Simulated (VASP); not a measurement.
A run of VASP 6.6.1 is set up as follows.

The input INCAR:

```
SYSTEM = AlGaN2
ALGO = Normal
EDIFF = 1E-6
ENCUT = 600
GGA = CA
GGA_COMPAT = .False.
ISIF = 2
ISMEAR = 0
LASPH = .True.
LCHARG = .False.
LREAL = .False.
LWAVE = .False.
NBANDS = 36
NELM = 120
PREC = Accurate
SIGMA = 0.05
```

The input KPOINTS:

```
k-points
0
Gamma
  8 8 3
  0 0 0
```

The input POSCAR:

```
AlGaN2
1.0
   -3.1189806627      0.0000000000      0.0000000000
   -1.5594903314     -2.7011164878      0.0000000000
    0.0000000000      0.0000000000     10.1058717839
Al Ga N
2 2 4
Direct
    0.0000000000      0.0000000000      0.4997332238
    0.0000000000      0.0000000000      0.9997332238
    0.6666666667      0.6666666667      0.2485838117
    0.6666666667      0.6666666667      0.7485838117
    0.6666666667      0.6666666667      0.0564568746
    0.6666666667      0.6666666667      0.5564568746
    0.0000000000      0.0000000000      0.3134260949
    0.0000000000      0.0000000000      0.8134260949
```

Potentials or basis: VASP PAW LDA potentials, release 64 (Al, Ga_d, N).

Run with:

```sh
$ cat potpaw_LDA.64/Al/POTCAR potpaw_LDA.64/Ga_d/POTCAR potpaw_LDA.64/N/POTCAR > POTCAR
$ mpirun -np 1 vasp_std > vasp.out
```

(1) What does it give for the largest force?

(2) Estimate the pressure.

## Answers

(1) 0.027 eV/Å.

(2) 0.8 GPa.

Time and hardware: the LDA single point behind this (8 atoms in its input) took 96 s of wall time on one MPI rank of AMD EPYC 7R13 (Zen 3). The host was shared, so the time is rough.
